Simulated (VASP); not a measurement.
# MoSeO in VASP: single point with r2SCAN

Aim: the single point of MoSeO with r2SCAN.

Program: VASP 6.6.1. These are calculated values, not measurements. Logs are shortened: lines on timing, memory, paths and dates and some standing lists are left out, and cuts for length are marked.

## 1. The cell of the first run

The cell holds a slab with vacuum, 3 atoms: a = 3.058 Å, b = 3.078 Å, c = 30.155 Å, α = 90.00°, β = 90.00°, γ = 120.64°.

## 2. Single point, r2SCAN (shear xy strain -1.5%)

File POSCAR:

```
MoSeO
1.0
    3.0577182490     -0.0229328869      0.0000000000
   -1.5487195871      2.6595281247      0.0000000000
    0.0000000000      0.0000000000     30.1549739584
Mo O Se
1 1 1
Direct
    0.3342147978      0.6666985725      0.3056674968
    0.6658990185      0.3333385597      0.3422243465
    0.6665528504      0.3332962011      0.2474828314
```

File INCAR.step1:

```
SYSTEM = MoSeO
PREC = Accurate ; ENCUT = 520
ISMEAR = 0 ; SIGMA = 0.01
LREAL = .FALSE. ; LASPH = .TRUE.
NELM = 100 ; LDIPOL = .TRUE.
IDIPOL = 3 ; DIPOL = 0.5 0.5 0.298
NBANDS = 20 ; GGA = PE
ALGO = Normal ; EDIFF = 1E-4
LWAVE = .TRUE. ; LCHARG = .FALSE.
```

File INCAR.step2:

```
SYSTEM = MoSeO
PREC = Accurate ; ENCUT = 520
EDIFF = 1E-6 ; ISMEAR = 0
SIGMA = 0.01 ; LREAL = .FALSE.
LASPH = .TRUE. ; NELM = 100
ALGO = Normal ; ISIF = 2
LWAVE = .FALSE. ; LCHARG = .FALSE.
LDIPOL = .TRUE. ; IDIPOL = 3
DIPOL = 0.5 0.5 0.298 ; METAGGA = R2SCAN
LMIXTAU = .TRUE. ; NBANDS = 20
ISTART = 1
```

File KPOINTS:

```
regular mesh
0
G
  12 12 1
  0 0 0
```

Potentials or basis: VASP PAW PBE potentials, release 64 (Mo_sv, O, Se).

On the command line:

```
cat potpaw_PBE.64/Mo_sv/POTCAR potpaw_PBE.64/O/POTCAR potpaw_PBE.64/Se/POTCAR > POTCAR
cp INCAR.step1 INCAR
mpirun -np 1 vasp_std > vasp.out
cp INCAR.step2 INCAR
mpirun -np 1 vasp_std > vasp.out
```

OUTCAR:

```text
SYSTEM = MoSeO
   PREC = Accurate
   ENCUT = 520
   EDIFF = 1E-6
   ISMEAR = 0
   LREAL = .FALSE.
   LASPH = .TRUE.
   NELM = 100
   ISIF = 2
   METAGGA = R2SCAN
   ISTART = 1

 ion  position               nearest neighbor table
   1  0.334  0.667  0.306-   2 2.08   2 2.08   2 2.09   3 2.48   3 2.49   3 2.50
   2  0.666  0.333  0.342-   1 2.08   1 2.08   1 2.09
   3  0.667  0.333  0.247-   1 2.48   1 2.49   1 2.50

  LATTYP: Found a simple monoclinic cell.
 ALAT       =     3.0378794264
 B/A-ratio  =     9.9263235058
 C/A-ratio  =     1.0065587921
 COS(beta)  =    -0.4902045493

  Lattice vectors:

 A1 = (   1.5089986619,   2.6365952378,   0.0000000000)
 A2 = (   0.0000000000,   0.0000000000, -30.1549739584)
 A3 = (  -3.0577182490,   0.0229328869,   0.0000000000)

Analysis of symmetry for initial positions (statically):
=====================================================================
 Subroutine PRICEL returns:
 Original cell was already a primitive cell.

 Routine SETGRP: Setting up the symmetry group for a
 simple monoclinic supercell.

 Subroutine GETGRP returns: Found  1 space group operations
 (whereof  1 operations were pure point group operations)
 out of a pool of  4 trial point group operations.

The static configuration has the point symmetry C_1 .

Analysis of symmetry for dynamics (positions and initial velocities):
=====================================================================
 Subroutine PRICEL returns:
 Original cell was already a primitive cell.

 Routine SETGRP: Setting up the symmetry group for a
 simple monoclinic supercell.

 Subroutine GETGRP returns: Found  1 space group operations
 (whereof  1 operations were pure point group operations)
 out of a pool of  4 trial point group operations.

The dynamic configuration has the point symmetry C_1 .

 Subroutine INISYM returns: Found  1 space group operations
 (whereof  1 operations are pure point group operations),
 and found     1 'primitive' translations

----------------------------------------------------------------------------------------

                                     Primitive cell

  volume of cell :     244.1519

  direct lattice vectors                    reciprocal lattice vectors
     3.057718249 -0.022932887  0.000000000     0.328475857  0.191280923  0.000000000
    -1.548719587  2.659528125  0.000000000     0.002832420  0.377655951  0.000000000
     0.000000000  0.000000000 30.154973958     0.000000000  0.000000000  0.033162025

  length of vectors
     3.057804246  3.077600072 30.154973958     0.380111537  0.377666573  0.033162025
[... 89 lines left out ...]
   ISIF   =      2    stress and relaxation
   ISYM   =      2    0-nonsym 1-usesym 2-fastsym
   POTIM  = 0.5000    time-step for ionic-motion
   TEBEG  =    0.0;   TEEND  =   0.0 temperature during run
   PSTRESS=    0.0 pullay stress
   NELECT =      26.0000    total number of electrons
   NUPDOWN=      -1.0000    fix difference up-down
   EMIN   =  10.00;   EMAX   =-10.00  energy-range for DOS
   EFERMI =   0.00;   METHOD = LEGACY
   ISMEAR =     0;   SIGMA  =   0.01  broadening in eV -4-tet -1-fermi 0-gaus
   EFERMI_NEDOS =   21; number of points for ismear=-14 and -15
   IALGO  =     38    algorithm
   IMIX   =      4    mixing-type and parameters
     AMIX     =   0.40;   BMIX     =  1.00
     AMIX_MAG =   1.60;   BMIX_MAG =  1.00
  volume/ion in A,a.u.               =      81.38       549.21
  Fermi-wavevector in a.u.,A,eV,Ry     =   0.775972  1.466374  8.192506  0.602132
  Thomas-Fermi vector in A             =   1.878351
   LORBIT       =      0    0 simple, 1 ext, 2 COOP (PROOUT), +10 PAW based schemes
   METAGGA = R2SCAN    functional components
   LHFCALC =     F    Hartree Fock is set to
   AEXX    =    0.0000 exact exchange contribution
   IVDW    =     0    specifies the selected vdW correction
   LEPSILON=     F    determine dielectric tensor
   LRPA    =     F    only Hartree local field effects (RPA)
 non-spin polarized calculation
 Gauss-broadening in eV      SIGMA  =   0.01
  energy-cutoff  :      520.00
  volume of cell :      244.15
 maximum number of plane-waves:      6611
   NGX = 11   NGY = 11   NGZ =113

 number of electron      26.0000003 magnetization

 dipolmoment           0.000000      0.000000      0.105632 electrons x Angstroem

 Free energy of the ion-electron system (eV)
  ---------------------------------------------------
  ext. energy  EPLUGINS =         0.00000000
  ---------------------------------------------------
  free energy    TOTEN  =       -49.90932382 eV

  energy without entropy =      -49.90932382  energy(sigma->0) =      -49.90932382

 E-fermi :  -3.0777     XC(G=0):  -2.4441

 val. band max:       -3.1227078973   @ k =   0.0000   0.0000   0.0000
 cond. band min:      -2.2460898321   @ k =   0.3333   0.3333   0.0000
 fundamental gap:      0.8766180651
 Fermi energy:        -3.0777285637

 k-point     1 :       0.0000    0.0000    0.0000
  band No.  band energies     occupation
      1     -67.0652      2.00000
      2     -40.5236      2.00000
      3     -40.1460      2.00000
      4     -40.1158      2.00000
      5     -23.2447      2.00000
      6     -19.2402      2.00000
[... 541 lines left out ...]
     19       5.3762      0.00000
     20       5.7638      0.00000

 [... further k-points ...]

------------------------ aborting loop because EDIFF is reached ----------------------------------------

 vacuum level on the upper side and lower side of the slab       (xc-potential included)         1.164        -1.154

  FORCE on cell =-STRESS in cart. coord.  units (eV):
  Direction    XX          YY          ZZ          XY          YZ          ZX
  --------------------------------------------------------------------------------------
  -------------------------------------------------------------------------------------
  Total        0.1970301      0.2042807      0.1468213      0.4585630      0.0002900     -0.0065174
  in kB        1.2929538      1.3405340      0.9634730      3.0091894      0.0019033     -0.0427687
  external PRESSURE =       1.1989869 kB  Pullay stress =       0.0000000 kB

 VOLUME and BASIS-vectors are now :
 -----------------------------------------------------------------------------
  energy-cutoff  :      520.00
  volume of cell :      244.15
      direct lattice vectors                 reciprocal lattice vectors
     3.057718249 -0.022932887  0.000000000     0.328475857  0.191280923  0.000000000
    -1.548719587  2.659528125  0.000000000     0.002832420  0.377655951  0.000000000
     0.000000000  0.000000000 30.154973958     0.000000000  0.000000000  0.033162025

 POSITION                                       TOTAL-FORCE (eV/Angst)
 -----------------------------------------------------------------------------------
     -0.01059      1.76544      9.21740         0.003910     -0.000126     -0.010079
      1.51988      0.87125     10.31977        -0.004667      0.000210      0.064743
      1.52195      0.87112      7.46284         0.000757     -0.000084     -0.054664
 -----------------------------------------------------------------------------------
    total drift:                                0.000026      0.000046     -0.001953

  FREE ENERGIE OF THE ION-ELECTRON SYSTEM (eV)
  ---------------------------------------------------
  free  energy   TOTEN  =       -49.9093238153 eV

  energy  without entropy=      -49.9093238153  energy(sigma->0) =      -49.90932382

 vacuum level on the upper side and lower side of the slab         3.537         1.177
```

Wall time 32 min (1 thread of Intel Xeon 8259CL, shared host); peak memory 0.66 GiB.

Results:

* Free energy: -49.9093 eV
* Largest force: 0.065 eV/Å
* Band gap on the k mesh: 0.88 eV (least direct gap 2.10 eV)

Forces in eV/Å, atoms in the order of the input:
```
Mo   0.004  0.000 -0.010
O   -0.005  0.000  0.065
Se   0.001  0.000 -0.055
```

Caveat: the cell differs from its parent crystal (shear xy strain -1.5%); the PAW data sets were made with another functional, which shifts forces and pressure a little.
